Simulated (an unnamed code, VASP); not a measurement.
## One calculation of Ti36H, two programs

Contents of INCAR:

```
PREC     = Accurate       # precision mode
ENCUT    = 520            # plane-wave cutoff, eV
EDIFF    = 1E-7           # SCF threshold, eV
ISMEAR   = 1              # smearing method
SIGMA    = 0.1            # smearing width, eV
LREAL    = Auto         
LASPH    = True           # aspherical terms in the spheres
NELM     = 80             # most SCF steps
ALGO     = Normal         # electronic algorithm
ISIF     = 2              # what is computed and relaxed
LWAVE    = False          # write WAVECAR
LCHARG   = False          # write CHGCAR
GGA      = PE             # functional
NBANDS   = 240            # bands
LUSENCCL = False
```

KPOINTS

```
Automatic mesh
0
Gamma
  2 2 2
```

POSCAR

```
Ti36H
1.0
    8.8180724700      0.0000000900      0.0000000000
   -4.4090363100      7.6366747300      0.0000000000
    0.0000000000      0.0000000000      9.2970418600
Ti H
36 1
Direct
    0.1116214500      0.2220267700      0.1262850400
    0.2205125900      0.1072430700      0.3731896700
    0.1076991000      0.2199486600      0.6277717200
    0.2227987800      0.1106601400      0.8747525200
    0.1114589600      0.5550640500      0.1251954700
    0.2204391600      0.4466254000      0.3732473000
    0.1111193600      0.5555934200      0.6262335900
    0.2226746900      0.4432576100      0.8747473900
    0.1114750000      0.8887890100      0.1251190300
    0.2220365400      0.7777078300      0.3726265400
    0.1112345300      0.8878852100      0.6261840700
    0.2228394200      0.7769667900      0.8739176800
    0.4444368800      0.2220716200      0.1261359800
    0.5562837800      0.1107963600      0.3746259600
    0.4470269300      0.2197869000      0.6276783500
    0.5556670100      0.1102502000      0.8756778600
    0.4443910600      0.5546478200      0.1261890500
    0.5598857500      0.4465746900      0.3731976300
    0.4469468500      0.5592644400      0.6277021500
    0.5554917100      0.4432603700      0.8746661000
    0.4442819000      0.8882702700      0.1270218800
    0.5562716900      0.7786467300      0.3747306500
    0.4454731200      0.8887925000      0.6283333000
    0.5556829700      0.7765160000      0.8757698700
    0.7781551600      0.2220594100      0.1269285700
    0.8883462600      0.1108080800      0.3747981000
    0.7780398100      0.2214812300      0.6283133600
    0.8895313900      0.1102851900      0.8757107600
    0.7775993600      0.5549527900      0.1251792500
    0.8893797900      0.4449614300      0.3725296200
    0.7791977700      0.5556899000      0.6261366200
    0.8890327100      0.4431909900      0.8739388300
    0.7781002900      0.8884149600      0.1269755400
    0.8894705900      0.7777619900      0.3725051500
    0.7780143300      0.8886270200      0.6283372100
    0.8889893800      0.7768777300      0.8738927300
    0.3336958100      0.3331978000      0.5004612100
```

Input for the unnamed code:

```yaml
crystal:
  lattice:
    - [8.81807247, 9.0e-08, 0.0]
    - [-4.40903631, 7.63667473, 0.0]
    - [0.0, 0.0, 9.29704186]
  atoms:
    - { symbol: Ti, position: [0.11162145, 0.22202677, 0.12628504] }
    - { symbol: Ti, position: [0.22051259, 0.10724307, 0.37318967] }
    - { symbol: Ti, position: [0.1076991, 0.21994866, 0.62777172] }
    - { symbol: Ti, position: [0.22279878, 0.11066014, 0.87475252] }
    - { symbol: Ti, position: [0.11145896, 0.55506405, 0.12519547] }
    - { symbol: Ti, position: [0.22043916, 0.4466254, 0.3732473] }
    - { symbol: Ti, position: [0.11111936, 0.55559342, 0.62623359] }
    - { symbol: Ti, position: [0.22267469, 0.44325761, 0.87474739] }
    - { symbol: Ti, position: [0.111475, 0.88878901, 0.12511903] }
    - { symbol: Ti, position: [0.22203654, 0.77770783, 0.37262654] }
    - { symbol: Ti, position: [0.11123453, 0.88788521, 0.62618407] }
    - { symbol: Ti, position: [0.22283942, 0.77696679, 0.87391768] }
    - { symbol: Ti, position: [0.44443688, 0.22207162, 0.12613598] }
    - { symbol: Ti, position: [0.55628378, 0.11079636, 0.37462596] }
    - { symbol: Ti, position: [0.44702693, 0.2197869, 0.62767835] }
    - { symbol: Ti, position: [0.55566701, 0.1102502, 0.87567786] }
    - { symbol: Ti, position: [0.44439106, 0.55464782, 0.12618905] }
    - { symbol: Ti, position: [0.55988575, 0.44657469, 0.37319763] }
    - { symbol: Ti, position: [0.44694685, 0.55926444, 0.62770215] }
    - { symbol: Ti, position: [0.55549171, 0.44326037, 0.8746661] }
    - { symbol: Ti, position: [0.4442819, 0.88827027, 0.12702188] }
    - { symbol: Ti, position: [0.55627169, 0.77864673, 0.37473065] }
    - { symbol: Ti, position: [0.44547312, 0.8887925, 0.6283333] }
    - { symbol: Ti, position: [0.55568297, 0.776516, 0.87576987] }
    - { symbol: Ti, position: [0.77815516, 0.22205941, 0.12692857] }
    - { symbol: Ti, position: [0.88834626, 0.11080808, 0.3747981] }
    - { symbol: Ti, position: [0.77803981, 0.22148123, 0.62831336] }
    - { symbol: Ti, position: [0.88953139, 0.11028519, 0.87571076] }
    - { symbol: Ti, position: [0.77759936, 0.55495279, 0.12517925] }
    - { symbol: Ti, position: [0.88937979, 0.44496143, 0.37252962] }
    - { symbol: Ti, position: [0.77919777, 0.5556899, 0.62613662] }
    - { symbol: Ti, position: [0.88903271, 0.44319099, 0.87393883] }
    - { symbol: Ti, position: [0.77810029, 0.88841496, 0.12697554] }
    - { symbol: Ti, position: [0.88947059, 0.77776199, 0.37250515] }
    - { symbol: Ti, position: [0.77801433, 0.88862702, 0.62833721] }
    - { symbol: Ti, position: [0.88898938, 0.77687773, 0.87389273] }
    - { symbol: H, position: [0.33369581, 0.3331978, 0.50046121] }
basis:
  ecutwfc: 420
  xc_grid: 2
hamiltonian:
  xc: pbe
  pseudopotentials: { kind: paw, paw: { folder: soft_1 } }
kpoints:
  mp_grid: { grid: [2, 2, 2] }
scf:
  occupations: { method: methfessel_paxton, width: 0.1 }
  max_iter: 190
output:
  forces: true
  eigenvalues: true
checkpoint:
  write: "../q0.start.mesh.run"
  compress: false
  write_wavefunctions: false
  write_every: 100000
```

Alike in both runs: task single point; functional PBE; k mesh 2 × 2 × 2; occupations methfessel-paxton of order 1, width 0.1 eV; no spin polarisation.

|  | VASP | unnamed code |
| --- | --- | --- |
| version | VASP 6.6.1 | unnamed code |
| potentials or method | VASP PAW PBE potentials, release 64 (Ti_sv, H) | plane-wave PAW DFT |
| plane-wave cutoff (eV) | 520 | 420 |
| valence electrons in the cell | 433 | 433 |

```tsv
	VASP	unnamed code	unnamed code less VASP
rms of the force components (eV/Å)	0.047	0.047	-0.0006
```

Atom by atom the forces differ by 0.005 eV/Å (rms over components).

The k mesh is coarse, so the values compare programs but aren't converged.

Time and hardware:

- unnamed code: 4.2 s of wall time on 1 NVIDIA H100 GPU, with 2 threads of an AMD EPYC 7R13 (Zen 3).

Each time is that of a single run on a host shared with other jobs, which can slow it. A run may also have computed things that aren't shown. The unnamed code was a development build.
